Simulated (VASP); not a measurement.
Here is a VASP 6.6.1 calculation.

INCAR

```
ALGO     = Normal         # electronic algorithm
EDIFF    = 1E-6           # SCF threshold, eV
ENCUT    = 520            # plane-wave cutoff, eV
GGA      = PS             # functional
ISIF     = 2              # what is computed and relaxed
ISMEAR   = -1             # smearing method
LASPH    = T              # aspherical terms in the spheres
LCHARG   = F              # write CHGCAR
LREAL    = F              # projectors in reciprocal space
LWAVE    = F              # write WAVECAR
NBANDS   = 12             # bands
NELM     = 100            # most SCF steps
PREC     = Accurate       # precision mode
SIGMA    = 0.1            # smearing width, eV
```

The input KPOINTS:

```
k-points
0
Gamma
  22 22 22
```

The input POSCAR:

```
Cr
1.0
    2.3069709391      0.0000000000      0.0000000000
    0.0000000000      2.3069709391      0.0000000000
    0.0000000000      0.0000000000      2.3069709391
Cr
1
Direct
    0.0000000000      0.0000000000      0.0000000000
```

Potentials or basis: VASP PAW PBE potentials, release 64 (Cr_pv).

The run is started by

```console
$ cat potpaw_PBE.64/Cr_pv/POTCAR > POTCAR
$ mpirun -np 1 vasp_std > vasp.out
```

Task: Estimate the band gap on the k mesh.

Result: Zero (band 6 reaches 11.18 eV, above the bottom of band 7 at 9.36 eV).

Task: What does it give for the pressure?

Result: 0.2 GPa.

Caveat: the PAW data sets were made with another functional, which shifts forces and pressure a little; the run has no spin polarisation. Spin polarisation is off, so any magnetic state and its effect on volume and gap are missing.

Cost: the PBEsol single point behind this needed 22 s of wall time on one MPI rank of Intel Xeon 6975P-C. The host was shared with other jobs.
